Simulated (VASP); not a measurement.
**Rb8CCl8O2: single point with PBEsol**

The system is Rb8CCl8O2, a slab with vacuum.

```
Rb Cl C O
1.0
     7.87194    0.00000    0.00000
     0.00000    7.87194    0.00000
     0.00000    0.00000   18.90396
Rb Cl C O
8 8 1 2
Direct
  0.00000 0.00000 0.05290
  0.74215 0.19200 0.28231
  0.00000 0.50000 0.05290
  0.74207 0.68315 0.39473
  0.50000 0.00000 0.05290
  0.24182 0.28827 0.38940
  0.50000 0.50000 0.05290
  0.24238 0.78960 0.28310
  0.24986 0.24852 0.10123
  0.99207 0.49121 0.29681
  0.24985 0.75196 0.10609
  0.98990 0.98893 0.38377
  0.75008 0.24788 0.10543
  0.49217 0.49093 0.29704
  0.75010 0.75175 0.10193
  0.49444 0.98929 0.38410
  0.74412 0.09005 0.50317
  0.74421 0.23407 0.48795
  0.74353 0.95163 0.52579
```

```json
{
  "Program": "VASP 6.6.1",
  "Task": "single point",
  "Functional": "PBEsol",
  "Potentials or basis": "VASP PAW PBE potentials, release 64 (Rb_sv, Cl, C, O)",
  "Cutoff": "520 eV",
  "k mesh": "2 × 2 × 1",
  "Occupations": "gaussian, width 0.05 eV",
  "Spin": "no spin polarisation",
  "Dipole correction": "no",
  "Further INCAR settings": "LREAL = Auto; ALGO = Normal; EDIFF = 1e-06; NBANDS = 87"
}
```

The largest force is 0.671 eV/Å. The band gap on the k mesh is 1.82 eV.

Forces in eV/Å, atoms in the order of the input:
```
Rb   0.002 -0.011 -0.157
Rb   0.001 -0.006 -0.008
Rb  -0.009  0.010  0.122
Rb   0.002 -0.006  0.012
Rb  -0.005 -0.014 -0.152
Rb   0.002  0.006  0.010
Rb   0.005  0.013  0.127
Rb   0.002  0.005 -0.007
Cl   0.008 -0.001  0.016
Cl   0.001  0.001 -0.007
Cl   0.004 -0.003  0.011
Cl  -0.001  0.001  0.010
Cl  -0.006  0.005  0.016
Cl   0.002  0.002 -0.009
Cl  -0.004 -0.005  0.016
Cl   0.002  0.001  0.008
C   -0.025 -0.016 -0.065
O    0.011  0.648 -0.173
O    0.007 -0.629  0.233
```

Levels at points of the mesh, in eV from the valence-band top:
| k point | band 70 | band 71 | band 72 | band 73 | band 74 | band 75 |
| --- | --- | --- | --- | --- | --- | --- |
| (0.00, 0.00, 0.00) | -0.35 | -0.24 | 0.00 | 1.82 | 3.66 | 3.67 |
| (0.50, 0.00, 0.00) | -0.44 | -0.31 | -0.31 | 2.42 | 2.42 | 4.16 |
| (0.00, 0.50, 0.00) | -0.42 | -0.15 | -0.01 | 2.42 | 2.43 | 4.15 |
| (0.50, 0.50, 0.00) | -0.45 | -0.38 | -0.37 | 2.87 | 2.88 | 2.91 |

Run time: 24 min on 1 thread of Intel Xeon 8259CL, on a shared host, peak memory 1.1 GiB.

Caveat: there is no dipole correction, which matters where the two faces differ; the PAW data sets were made with another functional, which shifts forces and pressure a little.
